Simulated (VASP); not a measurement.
The system is GaAs.

```
Ga As
1.0
     0.00000    2.69589    2.69589
     2.69589    0.00000    2.69589
     2.69589    2.69589    0.00000
Ga As
1 1
Direct
  0.00000 0.00000 0.00000
  0.50000 0.50000 0.50000
```

Base run:

```yaml
Program: VASP 6.6.1
Functional: PBE
Potentials_or_basis: VASP PAW PBE potentials, release 64 (Ga_d, As)
Cutoff: 500 eV
k_mesh: 9 × 9 × 9
Occupations: fermi-dirac, width 0.05 eV
Spin: no spin polarisation
```

Its results: band gap on the k mesh zero (bands 9 and 10 overlap by 3.02 eV); pressure 0.2 GPa.

Task: The run is repeated on the same cell with these changes: functional from PBE to PBEsol-based screened hybrid with 25 % exact exchange; cutoff from 500 eV to 460 eV; k mesh from 9 × 9 × 9 to 5 × 5 × 5. What comes out?

Result: Band gap on the k mesh zero (bands 9 and 10 overlap by 3.22 eV); pressure -5.2 GPa.

Several settings changed at once.

Caveats: some runs use coarse meshes; the PAW data sets were made with another functional, which shifts forces and pressure a little (at least some runs).

Timing: of two timed runs behind this (inputs of 2 atoms), the shorter needed 14 s of wall time and the longer 6.7 min, on 1 to 8 MPI ranks of AMD EPYC 7R13 (Zen 3) or Intel Xeon Platinum 8259CL (Skylake/Cascade Lake). Among them: PBE single point, 14 s on one MPI rank. The hosts were shared with other jobs, which can slow a run.
